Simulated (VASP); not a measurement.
# SiO2 (P1) in VASP: notebook

SiO2 is run at these levels: PBE; tasks: single point.

Everything below comes from runs of VASP 6.6.1. Logs are shortened: lines on timing, memory, paths and dates and some standing lists are left out, and cuts for length are marked.

## Step 1: The cell of the first run

The typed cell holds 24 atoms: a = 8.277 Å, b = 5.055 Å, c = 10.110 Å, α = 121.21°, β = 90.00°, γ = 90.00°.

## Step 2: Single point, PBE (atoms moved at random)

INCAR reads:

```
GGA = PE
ISMEAR = 0
SIGMA = 0.03
LWAVE = F
LCHARG = F
ISIF = 2
ISYM = 0
PREC = Accurate
LASPH = T
LREAL = Auto
ALGO = Normal
EDIFF = 1E-5
NELM = 120
GGA_COMPAT = F
ENCUT = 460
EFERMI = MIDGAP
ROPT = -0.00025 -0.00025
NSIM = 4
```

KPOINTS reads:

```
k-points
0
Gamma
  2 3 2
```

POSCAR reads:

```
SiO2
1.0
    8.2770600300      0.0000000000      0.0000000000
    0.0000000000      4.4043379700      2.4810154021
    0.0000000000     -8.8086759400      4.9620308042
Si O
8 16
Direct
    0.0602160000      0.6508520000      0.1582400000
    0.0614290000      0.6704830000      0.6683340000
    0.5650660000      0.3268920000      0.3270180000
    0.5595900000      0.3316200000      0.8273300000
    0.4405410000      0.6579810000      0.1687780000
    0.4463580000      0.6587350000      0.6648830000
    0.9394730000      0.3349500000      0.3313410000
    0.9371020000      0.3277120000      0.8277530000
    0.9556250000      0.9637670000      0.2654530000
    0.9535570000      0.9790220000      0.7764390000
    0.4992820000      0.3897830000      0.2025060000
    0.5073090000      0.3905860000      0.7018750000
    0.0460250000      0.5446320000      0.4860370000
    0.0484480000      0.5323560000      0.9818140000
    0.7500810000      0.4337610000      0.3718630000
    0.7476530000      0.4233330000      0.8675170000
    0.4541170000      0.5240260000      0.4741770000
    0.4481600000      0.5388310000      0.9823810000
    0.2491810000      0.7312830000      0.2127850000
    0.2552800000      0.7415910000      0.7104550000
    0.5413810000      0.9686480000      0.2669710000
    0.5471030000      0.9667860000      0.7639290000
   -0.0026840000      0.3970260000      0.2010160000
   -0.0041720000      0.3999130000      0.6995020000
```

Potentials or basis: VASP PAW PBE potentials, release 64 (Si, O).

Run with:

```console
$ cat potpaw_PBE.64/Si/POTCAR potpaw_PBE.64/O/POTCAR > POTCAR
$ mpirun -np 8 vasp_std > vasp.out
```

OUTCAR:

```text
GGA = PE
   ISMEAR = 0
   ISIF = 2
   ISYM = 0
   PREC = Accurate
   LASPH = T
   LREAL = Auto
   EDIFF = 1E-5
   NELM = 120
   ENCUT = 460
   EFERMI = MIDGAP

 Found      8 irreducible k-points:

 Following reciprocal coordinates:
            Coordinates               Weight
  0.000000  0.000000  0.000000      1.000000
  0.500000  0.000000  0.000000      1.000000
  0.000000  0.333333 -0.000000      2.000000
  0.500000  0.333333 -0.000000      2.000000
  0.000000  0.000000  0.500000      1.000000
  0.500000  0.000000  0.500000      1.000000
   k-points           NKPTS =      8   k-points in BZ     NKDIM =      8   number of bands    NBANDS=     80
   number of dos      NEDOS =    301   number of ions     NIONS =     24
   total plane-waves  NPLWV = 155520
   dimension x,y,z NGX =    60 NGY =   36 NGZ =   72
   dimension x,y,z NGXF=   120 NGYF=   72 NGZF=  144
   ions per type =               8  16
   NGX,Y,Z   is equivalent  to a cutoff of  12.05, 11.84, 11.84 a.u.
   NGXF,Y,Z  is equivalent  to a cutoff of  24.10, 23.68, 23.68 a.u.
 SYSTEM =  unknown system
   PREC   = accura    normal or accurate (medium, high low for compatibility)
   ISTART =      0    job   : 0-new  1-cont  2-samecut
   ICHARG =      2    charge: 1-file 2-atom 10-const
   ISPIN  =      1    spin polarized calculation?
   LNONCOLLINEAR =      F non collinear calculations
   LSORBIT =      F    spin-orbit coupling
   LASPH  =      T    aspherical Exc in radial PAW
   ENCUT  =  460.0 eV  33.81 Ry    5.81 a.u.  14.47  8.84 17.68*2*pi/ulx,y,z
   NELM   =    120;   NELMIN=  2; NELMDL= -5     # of ELM steps
   EDIFF  = 0.1E-04   stopping-criterion for ELM
   LREAL  =      T    real-space projection
   EDIFFG = 0.1E-03   stopping-criterion for IOM
   NSW    =      0    number of steps for IOM
   IBRION =     -1    ionic relax: 0-MD 1-quasi-New 2-CG
   NFREE  =      0    steps in history (QN), initial steepest desc. (CG)
   ISIF   =      2    stress and relaxation
   ISYM   =      0    0-nonsym 1-usesym 2-fastsym
   POTIM  = 0.5000    time-step for ionic-motion
   TEBEG  =    0.0;   TEEND  =   0.0 temperature during run

   SCALEE = 1.0000    scale energy and forces
   PSTRESS=    0.0 pullay stress
   NELECT =     128.0000    total number of electrons
   NUPDOWN=      -1.0000    fix difference up-down
   EMIN   =  10.00;   EMAX   =-10.00  energy-range for DOS
   EFERMI =   0.00;   METHOD = MIDGAP
   ISMEAR =     0;   SIGMA  =   0.03  broadening in eV -4-tet -1-fermi 0-gaus
   EFERMI_NEDOS =   21; number of points for ismear=-14 and -15
   IALGO  =     38    algorithm
   IMIX   =      4    mixing-type and parameters
     AMIX     =   0.40;   BMIX     =  1.00
     AMIX_MAG =   1.60;   BMIX_MAG =  1.00
  volume/ion in A,a.u.               =      15.07       101.73
  Fermi-wavevector in a.u.,A,eV,Ry     =   1.157878  2.188072 18.241075  1.340681
  Thomas-Fermi vector in A             =   2.294485
   LORBIT       =      0    0 simple, 1 ext, 2 COOP (PROOUT), +10 PAW based schemes
   GGA     = PE    functional components
   LHFCALC =     F    Hartree Fock is set to
   AEXX    =    0.0000 exact exchange contribution
   IVDW    =     0    specifies the selected vdW correction
   LEPSILON=     F    determine dielectric tensor
   LRPA    =     F    only Hartree local field effects (RPA)

   CSHIFT  =0.1000    complex shift for real part using Kramers Kronig

   OMEGAMAX=  -1.0    maximum frequency
 non-spin polarized calculation
 Gauss-broadening in eV      SIGMA  =   0.03
  energy-cutoff  :      460.00
  volume of cell :      361.78
 maximum number of plane-waves:      8136
 NGX is ok and might be reduce to    60
   NGX = 29   NGY = 17   NGZ = 35

 number of electron     127.9999995 magnetization

 Free energy of the ion-electron system (eV)
  ---------------------------------------------------
  ext. energy  EPLUGINS =         0.00000000
  ---------------------------------------------------
  free energy    TOTEN  =      -188.93997410 eV

  energy without entropy =     -188.93997410  energy(sigma->0) =     -188.93997410

 E-fermi :   2.5383     XC(G=0):  -8.1311

 val. band max:       -0.2769749809   @ k =   0.0000   0.0000   0.0000
 cond. band min:       5.3535959247   @ k =   0.0000   0.0000   0.0000
 fundamental gap:      5.6305709056
 Fermi energy:         2.5383104719

 k-point     1 :       0.0000    0.0000    0.0000
  band No.  band energies     occupation
      1     -19.7514      2.00000
      2     -19.4117      2.00000
      3     -19.3392      2.00000
      4     -18.8959      2.00000
      5     -18.6556      2.00000
      6     -18.1186      2.00000
[... 68 lines left out ...]
     75       9.4295      0.00000
     76       9.5593      0.00000

 k-point     2 :       0.5000    0.0000    0.0000
  band No.  band energies     occupation
      1     -19.6390      2.00000
      2     -19.5672      2.00000
      3     -19.2939      2.00000
      4     -19.0238      2.00000
      5     -18.5341      2.00000
      6     -18.1746      2.00000
[... 68 lines left out ...]
     75       9.3854      0.00000
     76       9.4673      0.00000

 k-point     3 :       0.0000    0.3333   -0.0000
  band No.  band energies     occupation
      1     -19.4834      2.00000
      2     -19.2514      2.00000
      3     -19.1441      2.00000
      4     -18.8900      2.00000
      5     -18.6755      2.00000
      6     -18.5202      2.00000
[... 226 lines left out ...]
     75       9.2750      0.00000
     76       9.4065      0.00000

 k-point     6 :       0.5000    0.0000    0.5000
  band No.  band energies     occupation
      1     -19.5811      2.00000
      2     -19.4939      2.00000
      3     -19.3912      2.00000
      4     -19.2151      2.00000
      5     -18.2095      2.00000
      6     -18.1311      2.00000
[... 68 lines left out ...]
     75       9.1768      0.00000
     76       9.4066      0.00000

 [... further k-points ...]

 [bands above 76 left out]

------------------------ aborting loop because EDIFF is reached ----------------------------------------

  FORCE on cell =-STRESS in cart. coord.  units (eV):
  Direction    XX          YY          ZZ          XY          YZ          ZX
  --------------------------------------------------------------------------------------
  -------------------------------------------------------------------------------------
  Total        2.0115399     14.8954493      9.2604676     -1.5006831     -2.5465983      2.0836907
  in kB        8.9082633     65.9656726     41.0107115     -6.6458934    -11.2778117      9.2277889
  external PRESSURE =      38.6282158 kB  Pullay stress =       0.0000000 kB

 VOLUME and BASIS-vectors are now :
 -----------------------------------------------------------------------------
  energy-cutoff  :      460.00
  volume of cell :      361.78
      direct lattice vectors                 reciprocal lattice vectors
     8.277060030  0.000000000  0.000000000     0.120815845  0.000000000  0.000000000
     0.000000000  4.404337970  2.481015402     0.000000000  0.113524440  0.201530389
     0.000000000 -8.808675940  4.962030804     0.000000000 -0.056762220  0.100765195

 POSITION                                       TOTAL-FORCE (eV/Angst)
 -----------------------------------------------------------------------------------
      0.49841      1.47269      2.39997         0.927537     -1.690410      2.173933
      0.50845     -2.93410      4.97977         0.967672     -0.777609     -0.189433
      4.67709     -1.44085      2.43370         0.999111     -1.494829      0.528025
      4.63176     -5.82712      4.92799         1.212595     -3.935713      2.274225
      3.64638      1.41126      2.46994        -1.425275      0.352798     -1.214264
      3.69453     -2.95545      4.93350        -1.456624      0.235727     -1.987050
[... 16 lines left out ...]
      8.25484     -0.02205      1.98248         0.499253      1.671758     -0.693820
      8.24253     -4.40033      4.46314         0.623360      1.343234     -0.221288
 -----------------------------------------------------------------------------------
    total drift:                                0.018321     -0.011138     -0.006155

  FREE ENERGIE OF THE ION-ELECTRON SYSTEM (eV)
  ---------------------------------------------------
  free  energy   TOTEN  =      -188.9399740991 eV

  energy  without entropy=     -188.9399740991  energy(sigma->0) =     -188.93997410
```

OSZICAR:

```text
N       E                     dE             d eps       ncg     rms          rms(c)
DAV:   1     0.862461248692E+03    0.86246E+03   -0.62036E+04  1304   0.132E+03
DAV:   2    -0.142333525770E+03   -0.10048E+04   -0.98142E+03  1616   0.332E+02
DAV:   3    -0.214071190140E+03   -0.71738E+02   -0.71451E+02  1512   0.976E+01
DAV:   4    -0.215238525367E+03   -0.11673E+01   -0.11644E+01  1544   0.133E+01
DAV:   5    -0.215264947244E+03   -0.26422E-01   -0.26399E-01  1488   0.191E+00    0.419E+01
DAV:   6    -0.188966247748E+03    0.26299E+02   -0.11171E+02  1472   0.356E+01    0.195E+01
DAV:   7    -0.188947140645E+03    0.19107E-01   -0.31309E+00  1664   0.561E+00    0.729E+00
DAV:   8    -0.188915655810E+03    0.31485E-01   -0.17705E-01  1488   0.194E+00    0.284E+00
DAV:   9    -0.188933751544E+03   -0.18096E-01   -0.84036E-02  1504   0.132E+00    0.507E-01
DAV:  10    -0.188938416324E+03   -0.46648E-02   -0.59338E-03  1432   0.312E-01    0.247E-01
DAV:  11    -0.188939833948E+03   -0.14176E-02   -0.12983E-03  1448   0.179E-01    0.563E-02
DAV:  12    -0.188939968203E+03   -0.13426E-03   -0.13810E-04  1520   0.659E-02    0.317E-02
DAV:  13    -0.188939974099E+03   -0.58959E-05   -0.81002E-05  1336   0.527E-02
   1 F= -.18893997E+03 E0= -.18893997E+03  d E =0.000000E+00
```

stdout:

```text
POSCAR found type information on POSCAR SiO
 POSCAR found :  2 types and      24 ions
 scaLAPACK will be used
 -----------------------------------------------------------------------------
|                                                                             |
|           W    W    AA    RRRRR   N    N  II  N    N   GGGG   !!!           |
|           W    W   A  A   R    R  NN   N  II  NN   N  G    G  !!!           |
|           W    W  A    A  R    R  N N  N  II  N N  N  G       !!!           |
|           W WW W  AAAAAA  RRRRR   N  N N  II  N  N N  G  GGG   !            |
|           WW  WW  A    A  R   R   N   NN  II  N   NN  G    G                |
|           W    W  A    A  R    R  N    N  II  N    N   GGGG   !!!           |
|                                                                             |
|     For optimal performance we recommend to set                             |
|     This setting can greatly improve the performance of VASP for DFT.       |
|     The default, NCORE=1 might be grossly inefficient on modern             |
|     multi-core architectures or massively parallel machines. Do your        |
|     Unfortunately you need to use the default for GW and RPA                |
|     calculations (for HF NCORE is supported but not extensively tested      |
|     yet).                                                                   |
|                                                                             |
 -----------------------------------------------------------------------------

 LDA part: xc-table for (Slater+PW92), standard interpolation
 POSCAR, INCAR and KPOINTS ok, starting setup
 FFT: planning ... GRIDC
 FFT: planning ... GRID_SOFT
 FFT: planning ... GRID
 WAVECAR not read
 entering main loop
```

Wall time 27 s (8 MPI ranks of Intel Xeon 6975P-C (Granite Rapids), shared host); peak memory 0.17 GiB.

Results:

* Free energy: -188.9400 eV
* Pressure: 3.9 GPa
* Largest force: 6.068 eV/Å
* Band gap on the k mesh: 5.63 eV

Forces in eV/Å, atoms in the order of the input:
```
Si   0.928 -1.690  2.174
Si   0.968 -0.778 -0.189
Si   0.999 -1.495  0.528
Si   1.213 -3.936  2.274
Si  -1.425  0.353 -1.214
Si  -1.457  0.236 -1.987
Si  -0.663 -1.193 -0.225
Si  -0.916  0.684  2.115
O   -0.130  0.272  0.421
O    0.596 -1.375 -2.060
O   -0.751  3.458 -1.038
O   -1.899  5.613 -1.308
O   -0.184  0.008  0.029
O   -0.498  1.225 -1.481
O    0.654 -0.229  0.053
O    0.708 -0.169  0.454
O   -0.600 -1.878  2.716
O    0.632 -0.600 -0.078
O    0.060 -0.076 -0.026
O   -0.585 -0.268  0.004
O    0.718 -0.752 -0.366
O    0.511 -0.425  0.119
O    0.499  1.672 -0.694
O    0.623  1.343 -0.221
```

Stress tensor (GPa, compression positive):
```
 0.89 -0.66  0.92
-0.66  6.60 -1.13
 0.92 -1.13  4.10
```

Levels at points of the mesh, in eV from the valence-band top:
| k point | band 61 | band 62 | band 63 | band 64 | band 65 | band 66 | band 67 | band 68 |
| --- | --- | --- | --- | --- | --- | --- | --- | --- |
| (0.00, 0.00, 0.00) | -0.37 | -0.22 | -0.13 | 0.00 | 5.63 | 7.79 | 7.83 | 8.31 |
| (0.50, 0.00, 0.00) | -0.44 | -0.31 | -0.17 | -0.10 | 6.44 | 6.50 | 8.17 | 8.33 |
| (0.00, 0.00, 0.50) | -0.37 | -0.28 | -0.16 | -0.01 | 6.35 | 6.52 | 8.27 | 8.48 |
| (0.50, 0.00, 0.50) | -0.35 | -0.32 | -0.20 | -0.15 | 7.03 | 7.07 | 7.16 | 7.29 |

Caveat: the k points lie up to 0.43 Å⁻¹ apart; the cell differs from its parent crystal (atoms moved at random); the cutoff is under 1.25 times the usual one of these potentials, so pressure, stress and relaxed cells hold a basis-set (Pulay) error; forces of over 1 eV/Å act on the atoms, so gaps and moduli don't describe the material at rest.

## Step 3: Single point, PBE (atoms moved at random)

INCAR reads:

```
GGA = PE
ISMEAR = 0
SIGMA = 0.03
LWAVE = F
LCHARG = F
ISIF = 2
ISYM = 0
PREC = Accurate
LASPH = T
LREAL = F
ALGO = Normal
EDIFF = 1E-7
NELM = 120
GGA_COMPAT = F
ENCUT = 640
EFERMI = MIDGAP
NSIM = 4
```

KPOINTS is that of step 2.

POSCAR is that of step 2.

Potentials or basis: VASP PAW PBE potentials, release 64 (Si, O).

Run with:

```console
$ cat potpaw_PBE.64/Si/POTCAR potpaw_PBE.64/O/POTCAR > POTCAR
$ mpirun -np 8 vasp_std > vasp.out
```

It took 54 s on 8 MPI ranks of Intel Xeon 6975P-C (Granite Rapids), shared host; peak memory 0.23 GiB.

It converged, with:

- Free energy: -188.9759 eV
- Pressure: 4.1 GPa
- Largest force: 6.059 eV/Å
- Band gap on the k mesh: 5.63 eV

Forces in eV/Å, atoms in the order of the input:
```
Si   0.926 -1.694  2.181
Si   0.966 -0.775 -0.196
Si   0.994 -1.492  0.528
Si   1.212 -3.936  2.272
Si  -1.426  0.350 -1.212
Si  -1.457  0.237 -1.989
Si  -0.664 -1.189 -0.229
Si  -0.912  0.684  2.118
O   -0.126  0.275  0.420
O    0.601 -1.369 -2.058
O   -0.750  3.454 -1.031
O   -1.896  5.606 -1.299
O   -0.187  0.005  0.030
O   -0.503  1.220 -1.483
O    0.654 -0.229  0.048
O    0.707 -0.169  0.447
O   -0.594 -1.878  2.713
O    0.636 -0.601 -0.079
O    0.062 -0.075 -0.032
O   -0.583 -0.267  0.000
O    0.713 -0.747 -0.365
O    0.504 -0.420  0.119
O    0.499  1.670 -0.688
O    0.622  1.339 -0.215
```

Stress tensor (GPa, compression positive):
```
 1.14 -0.66  0.92
-0.66  6.83 -1.13
 0.92 -1.13  4.34
```

Levels at points of the mesh, in eV from the valence-band top:
```tsv
k point	band 62	band 63	band 64	band 65	band 66	band 67
(0.00, 0.00, 0.00)	-0.22	-0.13	0.00	5.63	7.79	7.83
(0.50, 0.00, 0.00)	-0.31	-0.17	-0.10	6.43	6.50	8.17
(0.00, 0.00, 0.50)	-0.28	-0.16	-0.01	6.35	6.52	8.27
(0.50, 0.00, 0.50)	-0.32	-0.20	-0.15	7.03	7.07	7.16
```

Caveat: the k points lie up to 0.43 Å⁻¹ apart; the cell differs from its parent crystal (atoms moved at random); forces of over 1 eV/Å act on the atoms, so gaps and moduli don't describe the material at rest.
